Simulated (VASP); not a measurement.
A run of VASP 6.6.1 is set up as follows.

File INCAR:

```
SYSTEM = Pd4WS2
PREC = Accurate ; ENCUT = 400
EDIFF = 1E-6 ; ISMEAR = 1
SIGMA = 0.1 ; LREAL = .False.
LASPH = .True. ; NELM = 120
ALGO = Normal ; ISIF = 2
LWAVE = .False. ; LCHARG = .True.
LDIPOL = .True. ; IDIPOL = 3
DIPOL = 0.5 0.5 0.483 ; GGA = PS
IVDW = 13 ; LELF = .True.
LVHAR = .True. ; LVACPOTAV = .True.
NBANDS = 115 ; GGA_COMPAT = .False.
NELMDL = -8
```

Contents of KPOINTS:

```
Automatic mesh
0
Gamma
  6 6 1
  0 0 0
```

The input POSCAR:

```
Pd4WS2
1.0
    0.0000000285      5.4225969187      0.0000000000
   -4.6961067004     -2.7112984347      0.0000000000
    0.0000000000      0.0000000000     24.4930624606
Pd S W
12 6 3
Direct
    0.0000000000      0.0000000000      0.2857952129
    1.0000000000      0.5000000000      0.2857952129
    0.5000000000      0.0000000000      0.2857952129
    0.5000000000      0.5000000000      0.2857952129
    0.3338936912      0.1673653301      0.3774339044
    0.3334716389      0.6661063088      0.3774339044
    0.8333333333      0.1666666667      0.3787396323
    0.8326346699      0.6665283611      0.3774339044
    0.6684179858      0.3348746758      0.4707915977
    0.6651253242      0.8335433100      0.4707915977
    0.1664566900      0.3315820142      0.4707915977
    0.1666666667      0.8333333333      0.4685878745
    0.8333333333      0.1666666667      0.5564763744
    0.5000000000      0.5000000000      0.5561857640
    0.1666666667      0.8333333333      0.5597540233
    0.8333333333      0.1666666667      0.6867614721
    0.5000000000      0.5000000000      0.6865622768
    0.1666666667      0.8333333333      0.6864359793
    0.1661731603      0.4984003355      0.6226470052
    0.8322271752      0.8338268397      0.6226470052
    0.5015996645      0.1677728248      0.6226470052
```

Potentials or basis: VASP PAW PBE potentials, release 64 (Pd, S, W_sv).

Command:

```sh
$ cat potpaw_PBE.64/Pd/POTCAR potpaw_PBE.64/S/POTCAR potpaw_PBE.64/W_sv/POTCAR > POTCAR
$ mpirun -np 1 vasp_std > vasp.out
```

(1) Estimate the dispersion energy per atom.

(2) Estimate the band gap on the k mesh.

(3) Estimate the largest force.

Results:

(1) -0.241 eV.

(2) zero (bands 99 and 100 overlap by 0.62 eV).

(3) 0.085 eV/Å.

Caveat: the PAW data sets were made with another functional, which shifts forces and pressure a little; spin-orbit coupling is left out, which moves the levels of the heavy elements.

Timing: the PBEsol+D4 single point behind this (21 atoms in its input) took 39 min (wall time) on one MPI rank of virtual AMD Turin. The host was shared with other jobs, which can slow a run.
